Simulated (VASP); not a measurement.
# PtSeS in VASP: further runs, part 2 of 2

VASP 6.6.1. Earlier steps stand in the parts before.

## 3. Single point, PBE+D3(BJ) (biaxial strain -0.040, then relaxed in part)

Input file INCAR:

```
SYSTEM = PtSeS
PREC = Accurate ; ENCUT = 400
EDIFF = 1E-6 ; ISMEAR = 0
SIGMA = 0.1 ; LREAL = .False.
LASPH = .True. ; NELM = 120
ALGO = Normal ; ISIF = 2
LWAVE = .False. ; LCHARG = .False.
LDIPOL = .True. ; IDIPOL = 3
DIPOL = 0.5 0.5 0.500 ; GGA = PE
IVDW = 12 ; NBANDS = 18
GGA_COMPAT = .False. ; NELMDL = -8
```

Input file KPOINTS:

```
Automatic mesh
0
Gamma
  15 15 1
  0 0 0
```

Input file POSCAR:

```
PtSeS
1.0
    3.3382451886      0.0000000000      0.0000000000
   -1.6691225943      2.8910051374      0.0000000000
    0.0000000000      0.0000000000     32.0000000000
Pt S Se
1 1 1
Direct
    0.0000000000      0.0000000000      0.5036763646
    0.3333333333      0.6666666667      0.5472465186
    0.3333333333      0.6666666667      0.4490771170
```

Potentials or basis: VASP PAW PBE potentials, release 64 (Pt, S, Se).

Started as:

```sh
$ cat potpaw_PBE.64/Pt/POTCAR potpaw_PBE.64/S/POTCAR potpaw_PBE.64/Se/POTCAR > POTCAR
$ mpirun -np 1 vasp_std > vasp.out
```

Wall time 2.6 min (1 thread of Intel Xeon 8481C, shared host); peak memory 0.41 GiB.

The run converged. Its results:

| Property | Result |
| --- | --- |
| Free energy | -14.1204 eV |
| Largest force | 0.038 eV/Å |
| Band gap on the k mesh | zero (bands 11 and 12 overlap by 0.82 eV) |
| Dispersion energy per atom | -0.321 eV |

Forces on the atoms (eV/Å):
```
Pt   0.000  0.000  0.038
S    0.000  0.000 -0.036
Se   0.000  0.000 -0.001
```

Levels at points of the mesh, in eV from the Fermi level:
| k point | band 7 | band 8 | band 9 | band 10 | band 11 | band 12 | band 13 | band 14 | band 15 | band 16 |
| --- | --- | --- | --- | --- | --- | --- | --- | --- | --- | --- |
| (0.00, 0.00, 0.00) | -4.30 | -3.51 | -2.21 | 0.66 | 0.66 | 1.08 | 1.08 | 3.26 | 4.37 | 4.63 |

Caveat: the cell differs from its parent crystal (biaxial strain -0.040, then relaxed in part); spin-orbit coupling is left out, which moves the levels of the heavy elements.

## 4. Single point, PBE+D3(BJ) (biaxial strain +0.040, then relaxed in part)

Input file INCAR:

```
SYSTEM = PtSeS
ALGO = Normal
DIPOL = 0.5 0.5 0.500
EDIFF = 1E-6
ENCUT = 400
GGA = PE
GGA_COMPAT = .False.
IDIPOL = 3
ISIF = 2
ISMEAR = 0
IVDW = 12
LASPH = .True.
LCHARG = .False.
LDIPOL = .True.
LREAL = .False.
LWAVE = .False.
NBANDS = 18
NELM = 120
NELMDL = -8
PREC = Accurate
SIGMA = 0.1
```

Input file KPOINTS:

```
k-points
0
Gamma
  15 15 1
  0 0 0
```

Input file POSCAR:

```
PtSeS
1.0
    3.6164322877      0.0000000000      0.0000000000
   -1.8082161439      3.1319222322      0.0000000000
    0.0000000000      0.0000000000     32.0000000000
Pt S Se
1 1 1
Direct
    0.0000000000      0.0000000000      0.5027685903
    0.3333333333      0.6666666667      0.5421172181
    0.3333333333      0.6666666667      0.4551141917
```

Potentials or basis: VASP PAW PBE potentials, release 64 (Pt, S, Se).

Started as:

```sh
$ cat potpaw_PBE.64/Pt/POTCAR potpaw_PBE.64/S/POTCAR potpaw_PBE.64/Se/POTCAR > POTCAR
$ mpirun -np 1 vasp_std > vasp.out
```

OUTCAR:

```text
SYSTEM = PtSeS
   EDIFF = 1E-6
   ENCUT = 400
   GGA = PE
   ISIF = 2
   ISMEAR = 0
   IVDW = 12
   LASPH = .True.
   LREAL = .False.
   NELM = 120
   NELMDL = -8
   PREC = Accurate
 IVDW          = 12

 ion  position               nearest neighbor table
   1  0.000  0.000  0.503-   2 2.44   2 2.44   2 2.44   3 2.59   3 2.59   3 2.59
   2  0.333  0.667  0.542-   1 2.44   1 2.44   1 2.44   3 2.78
   3  0.333  0.667  0.455-   1 2.59   1 2.59   1 2.59   2 2.78

  LATTYP: Found a hexagonal cell.
 ALAT       =     3.6164322877
 C/A-ratio  =     8.8484996965

  Lattice vectors:

 A1 = (   3.6164322877,   0.0000000000,   0.0000000000)
 A2 = (  -1.8082161439,   3.1319222322,   0.0000000000)
 A3 = (   0.0000000000,   0.0000000000,  32.0000000000)

Analysis of symmetry for initial positions (statically):
=====================================================================
 Subroutine PRICEL returns:
 Original cell was already a primitive cell.

 Routine SETGRP: Setting up the symmetry group for a
 hexagonal supercell.

 Subroutine GETGRP returns: Found  6 space group operations
 (whereof  6 operations were pure point group operations)
[... 174 lines left out ...]
 Fermi energy:        -2.9921125495

 k-point     1 :       0.0000    0.0000    0.0000
  band No.  band energies     occupation
      1     -18.1631      2.00000
      2     -16.2297      2.00000
      3      -9.3865      2.00000
      4      -8.4257      2.00000
      5      -8.4257      2.00000
      6      -7.3731      2.00000
[... 481 lines left out ...]
      5      -8.2500      2.00000
      6      -7.3239      2.00000
[... 10 lines left out ...]
     17       4.6194      0.00000
     18       4.7877      0.00000

 [... further k-points ...]

------------------------ aborting loop because EDIFF is reached ----------------------------------------

 vacuum level on the upper side and lower side of the slab       (xc-potential included)         0.116        -0.257

 Edisp (eV)   -0.84314

 E8    (eV) :    -0.3745

  FORCE on cell =-STRESS in cart. coord.  units (eV):
  Direction    XX          YY          ZZ          XY          YZ          ZX
  --------------------------------------------------------------------------------------
  -------------------------------------------------------------------------------------
  Total      -1.60367    -1.60367    -0.09182     0.00000    -0.00000     0.00000
  in kB      -7.08897    -7.08897    -0.40590     0.00000    -0.00000     0.00000
  external pressure =       -4.86 kB  Pullay stress =        0.00 kB

 VOLUME and BASIS-vectors are now :
 -----------------------------------------------------------------------------
  energy-cutoff  :      400.00
  volume of cell :      362.44
      direct lattice vectors                 reciprocal lattice vectors
     3.616432288  0.000000000  0.000000000     0.276515616  0.159646365  0.000000000
    -1.808216144  3.131922232  0.000000000     0.000000000  0.319292730  0.000000000
     0.000000000  0.000000000 32.000000000     0.000000000  0.000000000  0.031250000

 POSITION                                       TOTAL-FORCE (eV/Angst)
 -----------------------------------------------------------------------------------
      0.00000      0.00000     16.08859        -0.000000      0.000000      0.029828
     -0.00000      2.08795     17.34775        -0.000000     -0.000000     -0.039202
     -0.00000      2.08795     14.56365         0.000000      0.000000      0.009374
 -----------------------------------------------------------------------------------
    total drift:                                0.000000     -0.000000      0.000753

  FREE ENERGIE OF THE ION-ELECTRON SYSTEM (eV)
  ---------------------------------------------------
  free  energy   TOTEN  =       -14.1266438269 eV

  energy  without entropy=      -14.1119724832  energy(sigma->0) =      -14.11930816

 vacuum level on the upper side and lower side of the slab         2.024         1.637
```

It took 4 min on 1 thread of Intel Xeon 8481C, shared host; peak memory 0.41 GiB.

Results:

```yaml
Free_energy: -14.1266 eV
Largest_force: 0.039 eV/Å
Band_gap_on_the_k_mesh: zero (bands 11 and 12 overlap by 0.51 eV)
Dispersion_energy_per_atom: -0.281 eV
```

Forces in eV/Å, atoms in the order of the input:
```
Pt   0.000  0.000  0.030
S    0.000  0.000 -0.039
Se   0.000  0.000  0.009
```

Caveat: the cell differs from its parent crystal (biaxial strain +0.040, then relaxed in part); spin-orbit coupling is left out, which moves the levels of the heavy elements.

## 5. Overview

| cell | k mesh | gap on the mesh (eV) | largest force (eV/Å) |
| --- | --- | --- | --- |
| a = 3.483, b = 3.483, c = 32.000 Å, angles 90.0, 90.0, 120.0°, 3 atoms, atomic positions A | 9 × 9 × 1 | none | 0.03 |
| a = 3.338, b = 3.338, c = 32.000 Å, angles 90.0, 90.0, 120.0°, 3 atoms, atomic positions B | 15 × 15 × 1 | none | 0.04 |
| a = 3.616, b = 3.616, c = 32.000 Å, angles 90.0, 90.0, 120.0°, 3 atoms, atomic positions C | 15 × 15 × 1 | none | 0.04 |

Alike in all rows: task single point; level PBE+D3(BJ); potentials or basis VASP PAW PBE potentials, release 64 (Pt, S, Se); no spin polarisation; cutoff (eV) 400; smearing gaussian 0.1 eV.

Caveats: spin-orbit coupling is left out, which moves the levels of the heavy elements.

Total energies depend on the potentials used, so only differences within one code and one set of settings carry meaning.
